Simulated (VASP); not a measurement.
# Be3Cl (Fm-3m) in VASP: notebook

Runs on Be3Cl. Level: PBE. Tasks: single point.

Program: VASP 6.6.1. These are calculated values, not measurements. Logs are shortened: lines on timing, memory, paths and dates and some standing lists are left out, and cuts for length are marked.

### Step 1. The cell of the first run

Symmetry: Fm-3m, No. 225, cubic system. The conventional cell has a = 5.858 Å, b = 5.858 Å, c = 5.858 Å, α = 90.00°, β = 90.00°, γ = 90.00°. Within 3.3 Å of Be (site symmetry m-3m) lie 8 Be at 2.54 Å and 6 Cl at 2.93 Å. Be (site symmetry -43m) has 10 Be at 2.54 to 2.93 Å and 4 Cl at 2.54 Å within 3.3 Å. Within 3.3 Å of Cl (site symmetry m-3m) lie 14 Be at 2.54 to 2.93 Å.

The cell was generated, and may not be a known phase.

### Step 2. Single point, PBE

File INCAR:

```
SYSTEM = Be3Cl
PREC     = Accurate       ! precision mode
ENCUT    = 600            ! plane-wave cutoff, eV
EDIFF    = 1E-6           ! SCF threshold, eV
ISMEAR   = 0              ! smearing method
SIGMA    = 0.2            ! smearing width, eV
LREAL    = .FALSE.        ! projectors in reciprocal space
LASPH    = .TRUE.         ! aspherical terms in the spheres
NELM     = 120            ! most SCF steps
ALGO     = Normal         ! electronic algorithm
ISIF     = 2              ! what is computed and relaxed
LWAVE    = .FALSE.        ! write WAVECAR
LCHARG   = .FALSE.        ! write CHGCAR
GGA      = PE             ! functional
NBANDS   = 14             ! bands
GGA_COMPAT= .FALSE.
```

File KPOINTS:

```
Automatic mesh
0
G
  6 6 6
  0 0 0
```

File POSCAR:

```
Be3Cl
1.0
    0.0000000000      2.9288225617      2.9288225617
    2.9288225617      0.0000000000      2.9288225617
    2.9288225617      2.9288225617      0.0000000000
Be Cl
3 1
Direct
    0.5000000000      0.5000000000      0.5000000000
    0.7500000000      0.7500000000      0.7500000000
    0.2500000000      0.2500000000      0.2500000000
    0.0000000000      0.0000000000      0.0000000000
```

Potentials or basis: VASP PAW PBE potentials, release 64 (Be, Cl).

The run is started by

```bash
cat potpaw_PBE.64/Be/POTCAR potpaw_PBE.64/Cl/POTCAR > POTCAR
mpirun -np 1 vasp_std > vasp.out
```

OUTCAR:

```text
SYSTEM = Be3Cl
   PREC = Accurate
   ENCUT = 600
   EDIFF = 1E-6
   ISMEAR = 0
   LREAL = .FALSE.
   LASPH = .TRUE.
   NELM = 120
   ISIF = 2
   GGA = PE

 ion  position               nearest neighbor table
   1  0.500  0.500  0.500-
   2  0.750  0.750  0.750-
   3  0.250  0.250  0.250-
   4  0.000  0.000  0.000-

  LATTYP: Found a face centered cubic cell.
 ALAT       =     5.8576451234

  Lattice vectors:

 A1 = (   0.0000000000,   2.9288225617,   2.9288225617)
 A2 = (   2.9288225617,   0.0000000000,   2.9288225617)
 A3 = (   2.9288225617,   2.9288225617,   0.0000000000)

Analysis of symmetry for initial positions (statically):
=====================================================================
 Subroutine PRICEL returns:
 Original cell was already a primitive cell.

 Routine SETGRP: Setting up the symmetry group for a
 face centered cubic supercell.

 Subroutine GETGRP returns: Found 48 space group operations
 (whereof 48 operations were pure point group operations)
 out of a pool of 48 trial point group operations.

The static configuration has the point symmetry O_h .

Analysis of symmetry for dynamics (positions and initial velocities):
=====================================================================
 Subroutine PRICEL returns:
 Original cell was already a primitive cell.

 Routine SETGRP: Setting up the symmetry group for a
 face centered cubic supercell.

 Subroutine GETGRP returns: Found 48 space group operations
 (whereof 48 operations were pure point group operations)
 out of a pool of 48 trial point group operations.

The dynamic configuration has the point symmetry O_h .

 Subroutine INISYM returns: Found 48 space group operations
 (whereof 48 operations are pure point group operations),
 and found     1 'primitive' translations

----------------------------------------------------------------------------------------

                                     Primitive cell

  volume of cell :      50.2469

  direct lattice vectors                    reciprocal lattice vectors
     0.000000000  2.928822562  2.928822562    -0.170717068  0.170717068  0.170717068
     2.928822562  0.000000000  2.928822562     0.170717068 -0.170717068  0.170717068
     2.928822562  2.928822562  0.000000000     0.170717068  0.170717068 -0.170717068

  length of vectors
     4.141980589  4.141980589  4.141980589     0.295690635  0.295690635  0.295690635

  position of ions in fractional coordinates (direct lattice)
     0.500000000  0.500000000  0.500000000
     0.750000000  0.750000000  0.750000000
     0.250000000  0.250000000  0.250000000
     0.000000000  0.000000000  0.000000000

  ion indices of the primitive-cell ions
   primitive index   ion index
                 1           1
                 2           2
                 3           3
                 4           4

----------------------------------------------------------------------------------------

 KPOINTS: Automatic mesh

Automatic generation of k-mesh.
 Grid dimensions read from file:
 generate k-points for:    6    6    6

 Generating k-lattice:

  Cartesian coordinates                     Fractional coordinates (reciprocal lattice)
    -0.028452845  0.028452845  0.028452845     0.166666667  0.000000000  0.000000000
     0.028452845 -0.028452845  0.028452845     0.000000000  0.166666667  0.000000000
     0.028452845  0.028452845 -0.028452845     0.000000000  0.000000000  0.166666667

  Length of vectors
     0.049281773  0.049281773  0.049281773

  Shift w.r.t. Gamma in fractional coordinates (k-lattice)
     0.000000000  0.000000000  0.000000000

 Subroutine IBZKPT returns following result:
 ===========================================

 Found     16 irreducible k-points:

 Following reciprocal coordinates:
            Coordinates               Weight
  0.000000  0.000000  0.000000      1.000000
  0.166667  0.000000  0.000000      8.000000
  0.333333  0.000000  0.000000      8.000000
  0.500000  0.000000  0.000000      4.000000
  0.166667  0.166667  0.000000      6.000000
  0.333333  0.166667  0.000000     24.000000
[... 8 lines left out ...]
 -0.333333  0.333333  0.166667     24.000000
 -0.333333  0.500000  0.166667     12.000000
   k-points           NKPTS =     16   k-points in BZ     NKDIM =     16   number of bands    NBANDS=     14
   number of dos      NEDOS =    301   number of ions     NIONS =      4
   total plane-waves  NPLWV =  46656
   dimension x,y,z NGX =    36 NGY =   36 NGZ =   36
   dimension x,y,z NGXF=    72 NGYF=   72 NGZF=   72
   ions per type =               3   1
   NGX,Y,Z   is equivalent  to a cutoff of  14.45, 14.45, 14.45 a.u.
   NGXF,Y,Z  is equivalent  to a cutoff of  28.90, 28.90, 28.90 a.u.
 SYSTEM =  Be3Cl
   PREC   = accura    normal or accurate (medium, high low for compatibility)
   ISTART =      0    job   : 0-new  1-cont  2-samecut
   ICHARG =      2    charge: 1-file 2-atom 10-const
   ISPIN  =      1    spin polarized calculation?
   LNONCOLLINEAR =      F non collinear calculations
   LSORBIT =      F    spin-orbit coupling
   LASPH  =      T    aspherical Exc in radial PAW
   ENCUT  =  600.0 eV  44.10 Ry    6.64 a.u.   8.27  8.27  8.27*2*pi/ulx,y,z
   NELM   =    120;   NELMIN=  2; NELMDL= -5     # of ELM steps
   EDIFF  = 0.1E-05   stopping-criterion for ELM
   LREAL  =      F    real-space projection
   EDIFFG = 0.1E-04   stopping-criterion for IOM
   NSW    =      0    number of steps for IOM
   IBRION =     -1    ionic relax: 0-MD 1-quasi-New 2-CG
   NFREE  =      0    steps in history (QN), initial steepest desc. (CG)
   ISIF   =      2    stress and relaxation
   ISYM   =      2    0-nonsym 1-usesym 2-fastsym
   POTIM  = 0.5000    time-step for ionic-motion
   TEBEG  =    0.0;   TEEND  =   0.0 temperature during run
   PSTRESS=    0.0 pullay stress
   NELECT =      13.0000    total number of electrons
   NUPDOWN=      -1.0000    fix difference up-down
   EMIN   =  10.00;   EMAX   =-10.00  energy-range for DOS
   EFERMI =   0.00;   METHOD = LEGACY
   ISMEAR =     0;   SIGMA  =   0.20  broadening in eV -4-tet -1-fermi 0-gaus
   EFERMI_NEDOS =   21; number of points for ismear=-14 and -15
   IALGO  =     38    algorithm
   IMIX   =      4    mixing-type and parameters
     AMIX     =   0.40;   BMIX     =  1.00
     AMIX_MAG =   1.60;   BMIX_MAG =  1.00
  volume/ion in A,a.u.               =      12.56        84.77
  Fermi-wavevector in a.u.,A,eV,Ry     =   1.043165  1.971295 14.805759  1.088193
  Thomas-Fermi vector in A             =   2.177862
   LORBIT       =      0    0 simple, 1 ext, 2 COOP (PROOUT), +10 PAW based schemes
   GGA     = PE    functional components
   LHFCALC =     F    Hartree Fock is set to
   AEXX    =    0.0000 exact exchange contribution
   IVDW    =     0    specifies the selected vdW correction
   LEPSILON=     F    determine dielectric tensor
   LRPA    =     F    only Hartree local field effects (RPA)
 non-spin polarized calculation
 Gauss-broadening in eV      SIGMA  =   0.20
  energy-cutoff  :      600.00
  volume of cell :       50.25
 maximum number of plane-waves:      1694
 NGX is ok and might be reduce to    36

 number of electron      12.9999999 magnetization

 Free energy of the ion-electron system (eV)
  ---------------------------------------------------
  ext. energy  EPLUGINS =         0.00000000
  ---------------------------------------------------
  free energy    TOTEN  =        -7.92330782 eV

  energy without entropy =       -7.86533167  energy(sigma->0) =       -7.89431975

 E-fermi :   5.8388     XC(G=0):  -9.9702

 val. band max:        5.8071556533   @ k =   0.5000   0.0000   0.0000
 cond. band min:       5.8587464698   @ k =  -0.3333   0.1667   0.0000
 fundamental gap:      0.0515908165
 Fermi energy:         5.8387709310

 k-point     1 :       0.0000    0.0000    0.0000
  band No.  band energies     occupation
      1     -12.3112      2.00000
      2       0.0427      2.00000
      3       0.0427      2.00000
      4       0.0427      2.00000
      5       0.4983      2.00000
      6       6.0282      0.18053
      7       6.0282      0.18053
      8       6.0282      0.18053
      9       8.1667      0.00000
     10       8.1667      0.00000
     11       8.1667      0.00000
     12      10.1830      0.00000
     13      12.2339      0.00000
     14      12.2339      0.00000

 k-point     2 :       0.1667    0.0000    0.0000
  band No.  band energies     occupation
      1     -12.2326      2.00000
      2      -1.3403      2.00000
      3      -0.0612      2.00000
      4      -0.0612      2.00000
      5       1.7217      2.00000
      6       5.5960      1.91397
      7       6.0837      0.08327
      8       6.0837      0.08327
      9       7.9490      0.00000
     10       7.9490      0.00000
     11       8.6848      0.00000
     12      11.0623      0.00000
     13      13.6863      0.00000
     14      13.6863      0.00000

 k-point     3 :       0.3333    0.0000    0.0000
  band No.  band energies     occupation
      1     -12.0653      2.00000
      2      -2.5753      2.00000
      3      -0.2397      2.00000
      4      -0.2397      2.00000
      5       2.4392      2.00000
      6       5.5593      1.95187
      7       5.5593      1.95187
      8       5.5696      1.94301
      9       9.0851      0.00000
     10       9.0851      0.00000
     11       9.1547      0.00000
     12      12.3465      0.00000
     13      14.1214      0.00000
     14      14.1832      0.00000
[... 188 lines left out ...]
 k-point    15 :      -0.3333    0.3333    0.1667
  band No.  band energies     occupation
      1     -11.8920      2.00000
      2      -2.4839      2.00000
      3      -1.7160      2.00000
      4      -1.0405      2.00000
      5       4.1263      2.00000
      6       4.2027      2.00000
      7       6.3330      0.00048
      8       6.5055      0.00000
      9       8.4026      0.00000
     10       9.1003      0.00000
     11      12.1666      0.00000
     12      12.1902      0.00000
     13      13.9990      0.00000
     14      14.0204      0.00000

 k-point    16 :      -0.3333    0.5000    0.1667
  band No.  band energies     occupation
      1     -11.8638      2.00000
      2      -2.3374      2.00000
      3      -1.6705      2.00000
      4      -1.4913      2.00000
      5       3.1510      2.00000
      6       5.5996      1.90916
      7       5.7922      1.25823
      8       6.7499      0.00000
      9       8.1418      0.00000
     10      10.0333      0.00000
     11      12.0823      0.00000
     12      13.1295      0.00000
     13      13.5406      0.00000
     14      14.5468      0.00000

------------------------ aborting loop because EDIFF is reached ----------------------------------------

  FORCE on cell =-STRESS in cart. coord.  units (eV):
  Direction    XX          YY          ZZ          XY          YZ          ZX
  --------------------------------------------------------------------------------------
  -------------------------------------------------------------------------------------
  Total        0.1464061      0.1464061      0.1464061     -0.0000000      0.0000000     -0.0000000
  in kB        4.6683201      4.6683201      4.6683201     -0.0000000      0.0000000     -0.0000000
  external PRESSURE =       4.6683201 kB  Pullay stress =       0.0000000 kB

 VOLUME and BASIS-vectors are now :
 -----------------------------------------------------------------------------
  energy-cutoff  :      600.00
  volume of cell :       50.25
      direct lattice vectors                 reciprocal lattice vectors
     0.000000000  2.928822562  2.928822562    -0.170717068  0.170717068  0.170717068
     2.928822562  0.000000000  2.928822562     0.170717068 -0.170717068  0.170717068
     2.928822562  2.928822562  0.000000000     0.170717068  0.170717068 -0.170717068

 POSITION                                       TOTAL-FORCE (eV/Angst)
 -----------------------------------------------------------------------------------
      2.92882      2.92882      2.92882         0.000000     -0.000000      0.000000
      4.39323      4.39323      4.39323         0.000000      0.000000      0.000000
      1.46441      1.46441      1.46441        -0.000000     -0.000000     -0.000000
      0.00000      0.00000      0.00000         0.000000     -0.000000      0.000000
 -----------------------------------------------------------------------------------
    total drift:                               -0.000000      0.000000      0.000000

  FREE ENERGIE OF THE ION-ELECTRON SYSTEM (eV)
  ---------------------------------------------------
  free  energy   TOTEN  =        -7.9233078192 eV

  energy  without entropy=       -7.8653316738  energy(sigma->0) =       -7.89431975
```

Wall time 12 s (1 thread of Intel Xeon 8481C, shared host); peak memory 0.19 GiB.

Results:

```
Free energy            : -7.9233 eV
Pressure               : 0.5 GPa
Band gap on the k mesh : zero (an odd number of electrons rules out a gap without spin polarisation)
```

### Step 3. Single point, PBE

This run uses another cell than the first one, of 12.78 Å³/atom.

File INCAR:

```
PREC = Accurate
ENCUT = 600
EDIFF = 1E-6
ISMEAR = 0
SIGMA = 0.2
LREAL = False
LASPH = True
NELM = 120
ALGO = Normal
ISIF = 2
LWAVE = False
LCHARG = False
GGA = PE
NBANDS = 14
GGA_COMPAT = False
```

File KPOINTS:

```
regular mesh
0
Gamma
  6 6 6
```

File POSCAR:

```
Be3Cl
1.0
    0.0000000000      2.9455726100      2.9455726100
    2.9455726100      0.0000000000      2.9455726100
    2.9455726100      2.9455726100      0.0000000000
Be Cl
3 1
Direct
    0.2500000000      0.2500000000      0.2500000000
    0.7500000000      0.7500000000      0.7500000000
    0.0000000000      0.0000000000      0.0000000000
    0.5000000000      0.5000000000      0.5000000000
```

Potentials or basis: VASP PAW PBE potentials, release 64 (Be, Cl).

The run is started by

```bash
cat potpaw_PBE.64/Be/POTCAR potpaw_PBE.64/Cl/POTCAR > POTCAR
mpirun -np 1 vasp_std > vasp.out
```

OUTCAR:

```text
PREC = Accurate
   ENCUT = 600
   EDIFF = 1E-6
   ISMEAR = 0
   LREAL = False
   LASPH = True
   NELM = 120
   ISIF = 2
   GGA = PE

 ion  position               nearest neighbor table
   1  0.250  0.250  0.250-
   2  0.750  0.750  0.750-
   3  0.000  0.000  0.000-
   4  0.500  0.500  0.500-

  LATTYP: Found a face centered cubic cell.
 ALAT       =     5.8911452200

  Lattice vectors:

 A1 = (   0.0000000000,   2.9455726100,   2.9455726100)
 A2 = (   2.9455726100,   0.0000000000,   2.9455726100)
 A3 = (   2.9455726100,   2.9455726100,   0.0000000000)

Analysis of symmetry for initial positions (statically):
=====================================================================
 Subroutine PRICEL returns:
 Original cell was already a primitive cell.

 Routine SETGRP: Setting up the symmetry group for a
 face centered cubic supercell.

 Subroutine GETGRP returns: Found 48 space group operations
 (whereof 48 operations were pure point group operations)
 out of a pool of 48 trial point group operations.

[... 172 lines left out ...]
      6       5.9096      0.12030
      7       5.9096      0.12030
      8       5.9096      0.12030
      9       7.9977      0.00000
     10       7.9977      0.00000
     11       7.9977      0.00000
     12       9.9075      0.00000
     13      12.0880      0.00000
     14      12.0880      0.00000
[... 241 lines left out ...]
      1     -11.9357      2.00000
      2      -2.3839      2.00000
      3      -1.7232      2.00000
      4      -1.5459      2.00000
      5       3.0182      2.00000
      6       5.4313      1.93259
      7       5.6298      1.32932
      8       6.5406      0.00000
      9       7.9535      0.00000
     10       9.8464      0.00000
     11      11.8845      0.00000
     12      12.8806      0.00000
     13      13.2964      0.00000
     14      14.2843      0.00000

------------------------ aborting loop because EDIFF is reached ----------------------------------------

  FORCE on cell =-STRESS in cart. coord.  units (eV):
  Direction    XX          YY          ZZ          XY          YZ          ZX
  --------------------------------------------------------------------------------------
  -------------------------------------------------------------------------------------
  Total       -0.0602174     -0.0602174     -0.0602174      0.0000000     -0.0000000      0.0000000
  in kB       -1.8875288     -1.8875288     -1.8875288      0.0000000     -0.0000000      0.0000000
  external PRESSURE =      -1.8875288 kB  Pullay stress =       0.0000000 kB

 VOLUME and BASIS-vectors are now :
 -----------------------------------------------------------------------------
  energy-cutoff  :      600.00
  volume of cell :       51.11
      direct lattice vectors                 reciprocal lattice vectors
     0.000000000  2.945572610  2.945572610    -0.169746282  0.169746282  0.169746282
     2.945572610  0.000000000  2.945572610     0.169746282 -0.169746282  0.169746282
     2.945572610  2.945572610  0.000000000     0.169746282  0.169746282 -0.169746282

 POSITION                                       TOTAL-FORCE (eV/Angst)
 -----------------------------------------------------------------------------------
      1.47279      1.47279      1.47279        -0.000000     -0.000000     -0.000000
      4.41836      4.41836      4.41836         0.000000      0.000000      0.000000
      0.00000      0.00000      0.00000        -0.000000      0.000000     -0.000000
      2.94557      2.94557      2.94557        -0.000000      0.000000     -0.000000
 -----------------------------------------------------------------------------------
    total drift:                                0.000000      0.000000      0.000000

  FREE ENERGIE OF THE ION-ELECTRON SYSTEM (eV)
  ---------------------------------------------------
  free  energy   TOTEN  =        -7.9241518527 eV

  energy  without entropy=       -7.8664328466  energy(sigma->0) =       -7.89529235
```

Wall time 14 s (1 thread of Intel Xeon 8481C, shared host); peak memory 0.19 GiB.

What came out:

```
Free energy            : -7.9242 eV
Pressure               : -0.2 GPa
Band gap on the k mesh : zero (an odd number of electrons rules out a gap without spin polarisation)
```

The gap in the log of VASP goes by the Fermi energy; the results here count the filled bands.